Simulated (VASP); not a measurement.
# CuI (F-43m) in VASP: further runs, part 2 of 2

VASP 6.6.1.

**3. Elastic constants, PBEsol**

File INCAR:

```
SYSTEM = CuI
PREC     = Accurate       ! precision mode
ENCUT    = 600            ! plane-wave cutoff, eV
EDIFF    = 1E-8           ! SCF threshold, eV
ISMEAR   = -1             ! smearing method
SIGMA    = 0.05           ! smearing width, eV
LREAL    = .FALSE.        ! projectors in reciprocal space
LASPH    = .TRUE.         ! aspherical terms in the spheres
NELM     = 60             ! most SCF steps
ALGO     = Normal         ! electronic algorithm
ISIF     = 3              ! what is computed and relaxed
LWAVE    = .FALSE.        ! write WAVECAR
LCHARG   = .FALSE.        ! write CHGCAR
GGA      = PS             ! functional
NBANDS   = 16             ! bands
IBRION   = 6              ! ionic algorithm
NFREE    = 2            
POTIM    = 0.015          ! step
NSW      = 1              ! ionic steps
```

File KPOINTS:

```
Automatic mesh
0
G
  6 6 6
  0 0 0
```

File POSCAR:

```
CuI
1.0
    0.0000000000      3.0315000000      3.0315000000
    3.0315000000      0.0000000000      3.0315000000
    3.0315000000      3.0315000000      0.0000000000
I Cu
1 1
Direct
    0.0000000000      0.0000000000      0.0000000000
    0.7500000000      0.7500000000      0.7500000000
```

Potentials or basis: VASP PAW PBE potentials, release 64 (I, Cu).

On the command line:

```console
> cat potpaw_PBE.64/I/POTCAR potpaw_PBE.64/Cu/POTCAR > POTCAR
> mpirun -np 1 vasp_std > vasp.out
```

OUTCAR:

```text
SYSTEM = CuI
   PREC = Accurate
   ENCUT = 600
   EDIFF = 1E-8
   ISMEAR = -1
   LREAL = .FALSE.
   LASPH = .TRUE.
   NELM = 60
   ISIF = 3
   GGA = PS
   IBRION = 6
   NFREE = 2
   POTIM = 0.015
   NSW = 1

 ion  position               nearest neighbor table
   1  0.000  0.000  0.000-   2 2.63   2 2.63   2 2.63   2 2.63
   2  0.750  0.750  0.750-   1 2.63   1 2.63   1 2.63   1 2.63

  LATTYP: Found a face centered cubic cell.
 ALAT       =     6.0630000000

  Lattice vectors:

 A1 = (   0.0000000000,   3.0315000000,   3.0315000000)
 A2 = (   3.0315000000,   0.0000000000,   3.0315000000)
 A3 = (   3.0315000000,   3.0315000000,   0.0000000000)

Analysis of symmetry for initial positions (statically):
=====================================================================
 Subroutine PRICEL returns:
 Original cell was already a primitive cell.

 Routine SETGRP: Setting up the symmetry group for a
 face centered cubic supercell.

 Subroutine GETGRP returns: Found 24 space group operations
 (whereof 24 operations were pure point group operations)
 out of a pool of 48 trial point group operations.

The static configuration has the point symmetry T_d .

Analysis of symmetry for dynamics (positions and initial velocities):
=====================================================================
 Subroutine PRICEL returns:
 Original cell was already a primitive cell.

 Routine SETGRP: Setting up the symmetry group for a
 face centered cubic supercell.

 Subroutine GETGRP returns: Found 24 space group operations
 (whereof 24 operations were pure point group operations)
 out of a pool of 48 trial point group operations.

The dynamic configuration has the point symmetry T_d .

 Subroutine INISYM returns: Found 24 space group operations
 (whereof 24 operations are pure point group operations),
 and found     1 'primitive' translations

----------------------------------------------------------------------------------------

                                     Primitive cell

  volume of cell :      55.7189

  direct lattice vectors                    reciprocal lattice vectors
     0.000000000  3.031500000  3.031500000    -0.164934851  0.164934851  0.164934851
     3.031500000  0.000000000  3.031500000     0.164934851 -0.164934851  0.164934851
     3.031500000  3.031500000  0.000000000     0.164934851  0.164934851 -0.164934851

  length of vectors
     4.287188414  4.287188414  4.287188414     0.285675541  0.285675541  0.285675541

  position of ions in fractional coordinates (direct lattice)
     0.000000000  0.000000000  0.000000000
[... 224 lines left out ...]
[... ionic steps 4 to 14 ...]

--------------------------------------- Ionic step       15  -------------------------------------------

 number of electron      18.0000006 magnetization

------------------------ aborting loop because EDIFF is reached ----------------------------------------
[... 67 lines left out ...]
--------------------------------------- Ionic step       17  -------------------------------------------

 number of electron      18.0000003 magnetization

 Free energy of the ion-electron system (eV)
  ---------------------------------------------------
  ext. energy  EPLUGINS =         0.00000000
  ---------------------------------------------------
  free energy    TOTEN  =        -6.29175663 eV

  energy without entropy =       -6.29175596  energy(sigma->0) =       -6.29175629

 E-fermi :   4.8291     XC(G=0):  -9.1383

 val. band max:        4.2909370882   @ k =   0.0000   0.0000   0.0000
 cond. band min:       5.3127957288   @ k =   0.0000   0.0000   0.0000
 fundamental gap:      1.0218586406
 Fermi energy:         4.8290585761

 k-point     1 :       0.0000    0.0000    0.0000
  band No.  band energies     occupation
      1      -9.7434      2.00000
      2       0.6190      2.00000
      3       0.6397      2.00000
      4       0.6607      2.00000
      5       2.4111      2.00000
      6       2.4114      2.00000
[... 433 lines left out ...]
      3       0.3290      2.00000
      4       0.6522      2.00000
      5       2.3684      2.00000
      6       2.4460      2.00000
[... 8 lines left out ...]
     15      14.8637      0.00000
     16      15.1955      0.00000

 [... further k-points ...]

------------------------ aborting loop because EDIFF is reached ----------------------------------------

  FORCE on cell =-STRESS in cart. coord.  units (eV):
  Direction    XX          YY          ZZ          XY          YZ          ZX
  --------------------------------------------------------------------------------------
  -------------------------------------------------------------------------------------
  Total       -0.8577728     -0.8568431     -0.8568431      0.0000000     -0.0394966      0.0000000
  in kB      -24.6649443    -24.6382120    -24.6382120      0.0000000     -1.1357111      0.0000000
  external PRESSURE =     -24.6471228 kB  Pullay stress =       0.0000000 kB
[... 17 lines left out ...]
  FREE ENERGIE OF THE ION-ELECTRON SYSTEM (eV)
  ---------------------------------------------------
  free  energy   TOTEN  =        -6.2917566264 eV

  energy  without entropy=       -6.2917559579  energy(sigma->0) =       -6.29175629

 INTERNAL STRAIN TENSORS FROM STRAINED CELLS
 ============================================

 INTERNAL STRAIN TENSOR FOR ION    1 for displacements in x,y,z  (eV/Angst):
          X           Y           Z          XY          YZ          ZX
  --------------------------------------------------------------------------------
  x     0.00000     0.00000     0.00000     0.00000    -2.60902     0.00000
  y    -0.00000    -0.00000     0.00000    -0.00000    -0.00000    -2.60918
  z    -0.00000     0.00000     0.00000    -2.60860    -0.00000    -0.00000

 INTERNAL STRAIN TENSORS FROM DISPLACED ATOMS
 ============================================

 INTERNAL STRAIN TENSOR FOR ION    1 for displacements in x,y,z  (eV/Angst):
          X           Y           Z          XY          YZ          ZX
  --------------------------------------------------------------------------------
  x     0.00000    -0.00000    -0.00000     0.00000    -2.62774     0.00000
  y    -0.00000     0.00000    -0.00000     0.00000     0.00000    -2.62774
  z    -0.00000    -0.00000     0.00000    -2.62774     0.00000     0.00000

 INTERNAL STRAIN TENSOR FOR ION    2 for displacements in x,y,z  (eV/Angst):
          X           Y           Z          XY          YZ          ZX
  --------------------------------------------------------------------------------
  x    -0.00000    -0.00000    -0.00000     0.00000     2.63236     0.00000
  y    -0.00000    -0.00000    -0.00000     0.00000     0.00000     2.63236
  z    -0.00000    -0.00000    -0.00000     2.63236     0.00000     0.00000

 Eigenvectors and eigenvalues of the dynamical matrix
 ----------------------------------------------------

   1 f  =    3.622765 THz    22.762502 2PiTHz  120.842423 cm-1    14.982544 meV
             X         Y         Z           dx          dy          dz
      0.000000  0.000000  0.000000     0.000000    0.575965    0.000000
      4.547250  4.547250  4.547250     0.000000   -0.817474    0.000000
[... 21 lines left out ...]
   6 f/i=    0.007406 THz     0.046534 2PiTHz    0.247042 cm-1     0.030629 meV
             X         Y         Z           dx          dy          dz
      0.000000  0.000000  0.000000     0.000000    0.000000    0.817474
      4.547250  4.547250  4.547250     0.000000    0.000000    0.575965

--------------------------------------------------------------------------------------------------------

 ELASTIC MODULI CONTR FROM IONIC RELAXATION (kBar)
 Direction    XX          YY          ZZ          XY          YZ          ZX
 --------------------------------------------------------------------------------
 XX          -0.0000     -0.0000     -0.0000      0.0000      0.0000      0.0000
 YY          -0.0000     -0.0000     -0.0000      0.0000      0.0000      0.0000
 ZZ          -0.0000     -0.0000     -0.0000      0.0000      0.0000      0.0000
 XY           0.0000      0.0000      0.0000    -87.5994      0.0000      0.0000
 YZ           0.0000      0.0000      0.0000      0.0000    -87.5994      0.0000
 ZX           0.0000      0.0000      0.0000      0.0000      0.0000    -87.5994
 --------------------------------------------------------------------------------

 TOTAL ELASTIC MODULI (kBar)
 Direction    XX          YY          ZZ          XY          YZ          ZX
 --------------------------------------------------------------------------------
 XX         512.8640    313.1157    313.1157      0.0000      0.0000     -0.0000
 YY         313.1157    512.8640    313.1157     -0.0000     -0.0000      0.0000
 ZZ         313.1157    313.1157    512.8640      0.0000      0.0000      0.0000
 XY           0.0000     -0.0000      0.0000    233.4749      0.0000      0.0000
 YZ           0.0000     -0.0000      0.0000      0.0000    233.4749      0.0000
 ZX          -0.0000      0.0000      0.0000      0.0000      0.0000    233.4749
 --------------------------------------------------------------------------------
```

Run time: 16 min. Hardware: 1 thread of Intel Xeon 8259CL, shared host; peak memory 0.3 GiB.

What came out:

```
Elastic constants C11, C12, C44                         : 49, 29, 23 GPa
Voigt bulk modulus                                      : 35 GPa
Highest phonon frequency at Γ, LO-TO splitting left out : 121 cm⁻¹
```

Phonon frequencies in cm⁻¹ (negative: imaginary):
| q point | frequencies |
| --- | --- |
| (0.000, 0.000, 0.000) | 0 0 0 121 121 121 |

Elastic tensor in Voigt notation (GPa, in the Cartesian axes of the cell as first typed):
```
49 29 29  0  0  0
29 49 29  0  0  0
29 29 49  0  0  0
 0  0  0 23  0  0
 0  0  0  0 23  0
 0  0  0  0  0 23
```

Clamped-ion elastic tensor (GPa):
```
49 29 29  0  0  0
29 49 29  0  0  0
29 29 49  0  0  0
 0  0  0 32  0  0
 0  0  0  0 32  0
 0  0  0  0  0 32
```

Pressure term: the cell is under a tension of 2.5 GPa (a pressure of −2.5 GPa), the mean of the first three numbers on the first "in kB" line of OUTCAR. That line isn't among those quoted here. VASP's IBRION = 6 tables leave the pressure out of the nine constants of the upper-left block (C11, C12, …, C33). This is a convention, and it matters only for a stressed cell: the moduli and the test of stability need the slopes of stress against strain, which include it. So 2.5 GPa was taken from those nine, and the others, such as C44, are unchanged. That makes C11 49 GPa in place of 51, and the Voigt bulk modulus 35 GPa in place of 38. The table in the OUTCAR excerpt is as VASP printed it.

Caveat: the cell is under stress, which shifts elastic constants; the PAW data sets were made with another functional, which shifts forces and pressure a little; spin-orbit coupling is left out, which moves the levels of the heavy elements.

**4. Elastic constants, LDA**

File INCAR:

```
ALGO = Normal
EDIFF = 1E-8
ENCUT = 600
IBRION = 6
ISIF = 3
ISMEAR = -1
LASPH = T
LCHARG = F
LREAL = F
LWAVE = F
NBANDS = 16
NELM = 60
NFREE = 2
NSW = 1
POTIM = 0.015
PREC = Accurate
SIGMA = 0.05
```

File KPOINTS:

```
k-points
0
Gamma
  6 6 6
```

POSCAR is that of step 3.

Potentials or basis: VASP PAW LDA potentials, release 64 (I, Cu).

On the command line:

```console
> cat potpaw_LDA.64/I/POTCAR potpaw_LDA.64/Cu/POTCAR > POTCAR
> mpirun -np 1 vasp_std > vasp.out
```

It took 8.5 min on 1 thread of Intel Xeon Platinum 8488C (Sapphire Rapids), shared host; peak memory 0.26 GiB.

Results (log left out):

```
Elastic constants C11, C12, C44                         : 48, 25, 25 GPa
Voigt bulk modulus                                      : 33 GPa
Highest phonon frequency at Γ, LO-TO splitting left out : 116 cm⁻¹
```

Phonon frequencies in cm⁻¹ (negative: imaginary):
| q point | frequencies |
| --- | --- |
| (0.000, 0.000, 0.000) | 0 0 0 116 116 116 |

Elastic tensor in Voigt notation (GPa, in the Cartesian axes of the cell as first typed):
```
48 25 25  0  0  0
25 48 25  0  0  0
25 25 48  0  0  0
 0  0  0 25  0  0
 0  0  0  0 25  0
 0  0  0  0  0 25
```

Clamped-ion elastic tensor (GPa):
```
48 25 25  0  0  0
25 48 25  0  0  0
25 25 48  0  0  0
 0  0  0 31  0  0
 0  0  0  0 31  0
 0  0  0  0  0 31
```

Pressure term: here the cell is under a tension of 4.3 GPa (a pressure of −4.3 GPa), so 4.3 GPa was taken from the nine constants of the upper-left block (C11, C12, …, C33). That makes C11 48 GPa in place of 52, and the Voigt bulk modulus 33 GPa in place of 37.

Caveat: the cell is under stress, which shifts elastic constants; spin-orbit coupling is left out, which moves the levels of the heavy elements.
